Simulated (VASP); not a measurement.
# Mg2ZnTeS2 (P-4m2) in VASP: single point with PBE

Aim: the single point of Mg2ZnTeS2 with PBE.

Program: VASP 6.6.1. These are calculated values, not measurements. Logs are shortened: lines on timing, memory, paths and dates and some standing lists are left out, and cuts for length are marked.

### 1 The cell of the first run

Symmetry: P-4m2, No. 115, tetragonal system. The conventional cell has a = 5.073 Å, b = 5.073 Å, c = 7.002 Å, α = 90.00°, β = 90.00°, γ = 90.00°. Mg (site symmetry -4m2) has 2 Mg at 3.50 Å and 4 Zn at 3.59 Å and 4 S at 3.85 Å within 4.6 Å. Within 3.6 Å of Mg (site symmetry -4m2) lie 4 S at 2.61 Å and 2 Mg at 3.50 Å and 4 Te at 3.59 Å. Within 4.6 Å of Zn (site symmetry -4m2) lie 2 Te at 3.50 Å and 4 Mg at 3.59 Å and 4 S at 3.85 Å. Within 3.6 Å of Te (site symmetry -4m2) lie 4 S at 2.61 Å and 2 Zn at 3.50 Å and 4 Mg at 3.59 Å. S (site symmetry 2mm) has 2 Mg at 2.61 Å and 2 Te at 2.61 Å within 3.4 Å.

The cell was generated, and may not be a known phase.

### 2 Single point, PBE

Input file INCAR:

```
SYSTEM = Mg2ZnTeS2
PREC     = Accurate       ! precision mode
ENCUT    = 600            ! plane-wave cutoff, eV
EDIFF    = 1E-6           ! SCF threshold, eV
ISMEAR   = 0              ! smearing method
SIGMA    = 0.15           ! smearing width, eV
LREAL    = .FALSE.        ! projectors in reciprocal space
LASPH    = .TRUE.         ! aspherical terms in the spheres
NELM     = 120            ! most SCF steps
ALGO     = Normal         ! electronic algorithm
ISIF     = 2              ! what is computed and relaxed
LWAVE    = .FALSE.        ! write WAVECAR
LCHARG   = .FALSE.        ! write CHGCAR
GGA      = PE             ! functional
NBANDS   = 26             ! bands
GGA_COMPAT= .FALSE.
```

Input file KPOINTS:

```
Automatic mesh
0
G
  3 3 2
  0 0 0
```

Input file POSCAR:

```
Mg2ZnTeS2
1.0
    5.0733344384      0.0000000000      0.0000000000
    0.0000000000      5.0733344384      0.0000000000
    0.0000000000      0.0000000000      7.0020211212
Mg Zn Te S
2 1 1 2
Direct
    0.0000000000      0.0000000000      0.5000000000
    0.0000000000      0.0000000000      0.0000000000
    0.5000000000      0.5000000000      0.5000000000
    0.5000000000      0.5000000000      0.0000000000
    0.0000000000      0.5000000000      0.9139886217
    0.5000000000      0.0000000000      0.0860113783
```

Potentials or basis: VASP PAW PBE potentials, release 64 (Mg, Zn, Te, S).

Started as:

```
cat potpaw_PBE.64/Mg/POTCAR potpaw_PBE.64/Zn/POTCAR potpaw_PBE.64/Te/POTCAR potpaw_PBE.64/S/POTCAR > POTCAR
mpirun -np 1 vasp_std > vasp.out
```

OUTCAR:

```text
SYSTEM = Mg2ZnTeS2
   PREC = Accurate
   ENCUT = 600
   EDIFF = 1E-6
   ISMEAR = 0
   LREAL = .FALSE.
   LASPH = .TRUE.
   NELM = 120
   ISIF = 2
   GGA = PE

 ion  position               nearest neighbor table
   1  0.000  0.000  0.500-   2 3.50   2 3.50
   2  0.000  0.000  0.000-   5 2.61   6 2.61   5 2.61   6 2.61   1 3.50   1 3.50   4 3.59   4 3.59
                             4 3.59   4 3.59
   3  0.500  0.500  0.500-
   4  0.500  0.500  0.000-   5 2.61   6 2.61   6 2.61   5 2.61   2 3.59   2 3.59   2 3.59   2 3.59

   5  0.000  0.500  0.914-   2 2.61   4 2.61   2 2.61   4 2.61
   6  0.500  0.000  0.086-   2 2.61   4 2.61   4 2.61   2 2.61

  LATTYP: Found a simple tetragonal cell.
 ALAT       =     5.0733344384
 C/A-ratio  =     1.3801615498

  Lattice vectors:

 A1 = (   5.0733344384,   0.0000000000,   0.0000000000)
 A2 = (   0.0000000000,   5.0733344384,   0.0000000000)
 A3 = (   0.0000000000,   0.0000000000,   7.0020211212)

Analysis of symmetry for initial positions (statically):
=====================================================================
 Subroutine PRICEL returns:
 Original cell was already a primitive cell.

 Routine SETGRP: Setting up the symmetry group for a
 simple tetragonal supercell.

 Subroutine GETGRP returns: Found  8 space group operations
 (whereof  8 operations were pure point group operations)
 out of a pool of 16 trial point group operations.

The static configuration has the point symmetry D_2d.

Analysis of symmetry for dynamics (positions and initial velocities):
=====================================================================
 Subroutine PRICEL returns:
 Original cell was already a primitive cell.

 Routine SETGRP: Setting up the symmetry group for a
 simple tetragonal supercell.

 Subroutine GETGRP returns: Found  8 space group operations
 (whereof  8 operations were pure point group operations)
 out of a pool of 16 trial point group operations.

The dynamic configuration has the point symmetry D_2d.

 Subroutine INISYM returns: Found  8 space group operations
 (whereof  8 operations are pure point group operations),
 and found     1 'primitive' translations

----------------------------------------------------------------------------------------

                                     Primitive cell

  volume of cell :     180.2231

  direct lattice vectors                    reciprocal lattice vectors
     5.073334438  0.000000000  0.000000000     0.197109024  0.000000000  0.000000000
     0.000000000  5.073334438  0.000000000     0.000000000  0.197109024  0.000000000
     0.000000000  0.000000000  7.002021121     0.000000000  0.000000000  0.142815907

  length of vectors
     5.073334438  5.073334438  7.002021121     0.197109024  0.197109024  0.142815907

  position of ions in fractional coordinates (direct lattice)
     0.000000000  0.000000000  0.500000000
     0.000000000  0.000000000  0.000000000
     0.500000000  0.500000000  0.500000000
     0.500000000  0.500000000  0.000000000
     0.000000000  0.500000000  0.913988622
     0.500000000  0.000000000  0.086011378

  ion indices of the primitive-cell ions
   primitive index   ion index
                 1           1
                 2           2
                 3           3
                 4           4
                 5           5
                 6           6

----------------------------------------------------------------------------------------

 KPOINTS: Automatic mesh

Automatic generation of k-mesh.
 Grid dimensions read from file:
 generate k-points for:    3    3    2

 Generating k-lattice:

  Cartesian coordinates                     Fractional coordinates (reciprocal lattice)
     0.065703008  0.000000000  0.000000000     0.333333333  0.000000000  0.000000000
     0.000000000  0.065703008  0.000000000     0.000000000  0.333333333  0.000000000
     0.000000000  0.000000000  0.071407954     0.000000000  0.000000000  0.500000000

  Length of vectors
     0.065703008  0.065703008  0.071407954

  Shift w.r.t. Gamma in fractional coordinates (k-lattice)
     0.000000000  0.000000000  0.000000000

 Subroutine IBZKPT returns following result:
 ===========================================

 Found      6 irreducible k-points:

 Following reciprocal coordinates:
            Coordinates               Weight
  0.000000  0.000000  0.000000      1.000000
  0.333333  0.000000  0.000000      4.000000
  0.333333  0.333333  0.000000      4.000000
  0.000000  0.000000  0.500000      1.000000
  0.333333  0.000000  0.500000      4.000000
  0.333333  0.333333  0.500000      4.000000
   k-points           NKPTS =      6   k-points in BZ     NKDIM =      6   number of bands    NBANDS=     26
   number of dos      NEDOS =    301   number of ions     NIONS =      6
   total plane-waves  NPLWV =  98784
   dimension x,y,z NGX =    42 NGY =   42 NGZ =   56
   dimension x,y,z NGXF=    84 NGYF=   84 NGZF=  112
   ions per type =               2   1   1   2
   NGX,Y,Z   is equivalent  to a cutoff of  13.76, 13.76, 13.30 a.u.
   NGXF,Y,Z  is equivalent  to a cutoff of  27.53, 27.53, 26.59 a.u.
 SYSTEM =  Mg2ZnTeS2
   PREC   = accura    normal or accurate (medium, high low for compatibility)
   ISTART =      0    job   : 0-new  1-cont  2-samecut
   ICHARG =      2    charge: 1-file 2-atom 10-const
   ISPIN  =      1    spin polarized calculation?
   LNONCOLLINEAR =      F non collinear calculations
   LSORBIT =      F    spin-orbit coupling
   LASPH  =      T    aspherical Exc in radial PAW
   ENCUT  =  600.0 eV  44.10 Ry    6.64 a.u.  10.13 10.13 13.98*2*pi/ulx,y,z
   NELM   =    120;   NELMIN=  2; NELMDL= -5     # of ELM steps
   EDIFF  = 0.1E-05   stopping-criterion for ELM
   LREAL  =      F    real-space projection
   EDIFFG = 0.1E-04   stopping-criterion for IOM
   NSW    =      0    number of steps for IOM
   IBRION =     -1    ionic relax: 0-MD 1-quasi-New 2-CG
   NFREE  =      0    steps in history (QN), initial steepest desc. (CG)
   ISIF   =      2    stress and relaxation
   ISYM   =      2    0-nonsym 1-usesym 2-fastsym
   POTIM  = 0.5000    time-step for ionic-motion
   TEBEG  =    0.0;   TEEND  =   0.0 temperature during run
   PSTRESS=    0.0 pullay stress
   NELECT =      34.0000    total number of electrons
   NUPDOWN=      -1.0000    fix difference up-down
   EMIN   =  10.00;   EMAX   =-10.00  energy-range for DOS
   EFERMI =   0.00;   METHOD = LEGACY
   ISMEAR =     0;   SIGMA  =   0.15  broadening in eV -4-tet -1-fermi 0-gaus
   EFERMI_NEDOS =   21; number of points for ismear=-14 and -15
   IALGO  =     38    algorithm
   IMIX   =      4    mixing-type and parameters
     AMIX     =   0.40;   BMIX     =  1.00
     AMIX_MAG =   1.60;   BMIX_MAG =  1.00
  volume/ion in A,a.u.               =      30.04       202.70
  Fermi-wavevector in a.u.,A,eV,Ry     =   0.938925  1.774311 11.994632  0.881581
  Thomas-Fermi vector in A             =   2.066186
   LORBIT       =      0    0 simple, 1 ext, 2 COOP (PROOUT), +10 PAW based schemes
   GGA     = PE    functional components
   LHFCALC =     F    Hartree Fock is set to
   AEXX    =    0.0000 exact exchange contribution
   IVDW    =     0    specifies the selected vdW correction
   LEPSILON=     F    determine dielectric tensor
   LRPA    =     F    only Hartree local field effects (RPA)
 non-spin polarized calculation
 Gauss-broadening in eV      SIGMA  =   0.15
  energy-cutoff  :      600.00
  volume of cell :      180.22
 maximum number of plane-waves:      6022
 NGX is ok and might be reduce to    42

 number of electron      33.9999996 magnetization

 Free energy of the ion-electron system (eV)
  ---------------------------------------------------
  ext. energy  EPLUGINS =         0.00000000
  ---------------------------------------------------
  free energy    TOTEN  =       -15.64634726 eV

  energy without entropy =      -15.64621019  energy(sigma->0) =      -15.64627873

 E-fermi :   2.6895     XC(G=0):  -7.9995

 val. band max:        2.3789495108   @ k =   0.0000   0.0000   0.0000
 cond. band min:       3.0431845025   @ k =   0.3333   0.3333   0.0000
 fundamental gap:      0.6642349918
 Fermi energy:         2.6894790560

 k-point     1 :       0.0000    0.0000    0.0000
  band No.  band energies     occupation
      1     -12.5717      2.00000
      2     -10.5318      2.00000
      3      -6.8809      2.00000
      4      -4.2865      2.00000
      5      -4.2865      2.00000
      6      -3.7913      2.00000
[... 18 lines left out ...]
     25       6.9616      0.00000
     26       7.8229      0.00000

 k-point     2 :       0.3333    0.0000    0.0000
  band No.  band energies     occupation
      1     -12.1727      2.00000
      2     -10.9102      2.00000
      3      -7.9559      2.00000
      4      -4.0779      2.00000
      5      -3.7960      2.00000
      6      -3.7864      2.00000
[... 18 lines left out ...]
     25       7.0740      0.00000
     26       7.3557      0.00000

 k-point     3 :       0.3333    0.3333    0.0000
  band No.  band energies     occupation
      1     -11.7333      2.00000
      2     -10.9698      2.00000
      3      -9.1929      2.00000
      4      -3.8093      2.00000
      5      -3.7825      2.00000
      6      -3.7823      2.00000
[... 18 lines left out ...]
     25       7.4535      0.00000
     26       7.6977      0.00000

 k-point     4 :       0.0000    0.0000    0.5000
  band No.  band energies     occupation
      1     -12.5687      2.00000
      2     -10.5343      2.00000
      3      -6.8740      2.00000
      4      -4.2998      2.00000
      5      -4.2998      2.00000
      6      -3.8157      2.00000
[... 18 lines left out ...]
     25       7.1354      0.00000
     26       7.9229      0.00000

 k-point     5 :       0.3333    0.0000    0.5000
  band No.  band energies     occupation
      1     -12.1701      2.00000
      2     -10.9104      2.00000
      3      -7.9531      2.00000
      4      -4.1016      2.00000
      5      -3.8156      2.00000
      6      -3.7959      2.00000
[... 18 lines left out ...]
     25       6.6394      0.00000
     26       7.3352      0.00000

 k-point     6 :       0.3333    0.3333    0.5000
  band No.  band energies     occupation
      1     -11.7311      2.00000
      2     -10.9699      2.00000
      3      -9.1887      2.00000
      4      -3.8254      2.00000
      5      -3.8051      2.00000
      6      -3.7790      2.00000
[... 18 lines left out ...]
     25       6.9228      0.00000
     26       6.9742      0.00000

------------------------ aborting loop because EDIFF is reached ----------------------------------------

  FORCE on cell =-STRESS in cart. coord.  units (eV):
  Direction    XX          YY          ZZ          XY          YZ          ZX
  --------------------------------------------------------------------------------------
  -------------------------------------------------------------------------------------
  Total       -0.1303242     -0.1303242      0.6237586      0.0000000      0.0000000      0.0000000
  in kB       -1.1585778     -1.1585778      5.5451937      0.0000000      0.0000000      0.0000000
  external PRESSURE =       1.0760127 kB  Pullay stress =       0.0000000 kB

 VOLUME and BASIS-vectors are now :
 -----------------------------------------------------------------------------
  energy-cutoff  :      600.00
  volume of cell :      180.22
      direct lattice vectors                 reciprocal lattice vectors
     5.073334438  0.000000000  0.000000000     0.197109024  0.000000000  0.000000000
     0.000000000  5.073334438  0.000000000     0.000000000  0.197109024  0.000000000
     0.000000000  0.000000000  7.002021121     0.000000000  0.000000000  0.142815907

 POSITION                                       TOTAL-FORCE (eV/Angst)
 -----------------------------------------------------------------------------------
      0.00000      0.00000      3.50101        -0.000000      0.000000      0.000000
      0.00000      0.00000      0.00000        -0.000000      0.000000      0.000000
      2.53667      2.53667      3.50101         0.000000      0.000000      0.000000
      2.53667      2.53667      0.00000        -0.000000     -0.000000      0.000000
      0.00000      2.53667      6.39977        -0.000000      0.000000      0.063391
      2.53667      0.00000      0.60225        -0.000000      0.000000     -0.063391
 -----------------------------------------------------------------------------------
    total drift:                                0.000000      0.000000     -0.000000

  FREE ENERGIE OF THE ION-ELECTRON SYSTEM (eV)
  ---------------------------------------------------
  free  energy   TOTEN  =       -15.6463472646 eV

  energy  without entropy=      -15.6462101869  energy(sigma->0) =      -15.64627873
```

It took 45 s on 1 thread of Intel Xeon 8481C, shared host; peak memory 0.32 GiB.

Results:

```yaml
Free_energy: -15.6463 eV
Pressure: 0.1 GPa
Largest_force: 0.063 eV/Å
Band_gap_on_the_k_mesh: 0.66 eV (least direct gap 1.17 eV)
```

Forces in eV/Å, atoms in the order of the input:
```
Mg   0.000  0.000  0.000
Mg   0.000  0.000  0.000
Zn   0.000  0.000  0.000
Te   0.000  0.000  0.000
S    0.000  0.000  0.063
S    0.000  0.000 -0.063
```

Caveat: the k points lie up to 0.45 Å⁻¹ apart; semilocal functionals underestimate gaps, and a narrow one can read as zero; spin-orbit coupling is left out, which moves the levels of the heavy elements.
